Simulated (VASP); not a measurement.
Crystal: GaBiSe4.

```xyz
6
Lattice="0.0000 4.1948 4.1948 4.1948 0.0000 4.1948 4.1948 4.1948 0.0000" Properties=species:S:1:pos:R:3 pbc="T T T"
Ga    2.0974    2.0974    2.0974
Bi    0.0000    0.0000    0.0000
Se    5.2435    3.1461    3.1461
Se    5.2435    5.2435    5.2435
Se    3.1461    5.2435    3.1461
Se    3.1461    3.1461    5.2435
```

The cell was generated, and may not be a known phase.

- Program: VASP 6.6.1
- Task: relaxation of cell and atoms
- Functional: PBE
- Potentials or basis: VASP PAW PBE potentials, release 64 (Ga_d, Bi_d, Se)
- Cutoff: 500 eV
- k mesh: 3 × 3 × 3
- Occupations: gaussian, width 0.15 eV
- Spin: no spin polarisation

At the start: pressure -1.6 GPa; volume 24.60 Å³/atom.

**Question.** Where does the relaxation end?

**Answer.** Over 5 steps the energy falls by 10.2 meV/atom and the volume is 23.80 Å³/atom (-3.3 %); space group F-43m (No. 216, to 0.1 Å) before and after.

Step by step:
| step | energy change (eV) | largest force (eV/Å) | pressure (GPa) | volume (Å³) |
| --- | --- | --- | --- | --- |
| 1 | 0.0000 | 0.2444 | -1.56 | 147.63 |
| 2 | -0.0327 | 0.2181 | 0.24 | 142.57 |
| 3 | -0.0327 | 0.2165 | 0.33 | 142.35 |
| 4 | -0.0432 | 0.1864 | 0.31 | 142.46 |
| 5 | -0.0612 | 0.0136 | 0.34 | 142.81 |

Final structure:
```yaml
crystal:
  lattice:
    - [0.00000, 4.14871, 4.14871]
    - [4.14871, 0.00000, 4.14871]
    - [4.14871, 4.14871, 0.00000]
  atoms:
    - { symbol: Ga, position: [0.25000, 0.25000, 0.25000] }
    - { symbol: Bi, position: [0.00000, 0.00000, 0.00000] }
    - { symbol: Se, position: [0.11184, 0.62939, 0.62939] }
    - { symbol: Se, position: [0.62939, 0.62939, 0.62939] }
    - { symbol: Se, position: [0.62939, 0.11184, 0.62939] }
    - { symbol: Se, position: [0.62939, 0.62939, 0.11184] }
```

Caveat: the k points lie up to 0.44 Å⁻¹ apart in the final cell, too coarse for converged energies and pressures of a metal.

Timing: the PBE cell relaxation behind this (6 atoms in its input) took 3 min on one MPI rank of Intel Xeon (Emerald Rapids). Command: `mpirun -np 1 vasp_std > vasp.out`. The host was shared with other jobs, which can slow a run.
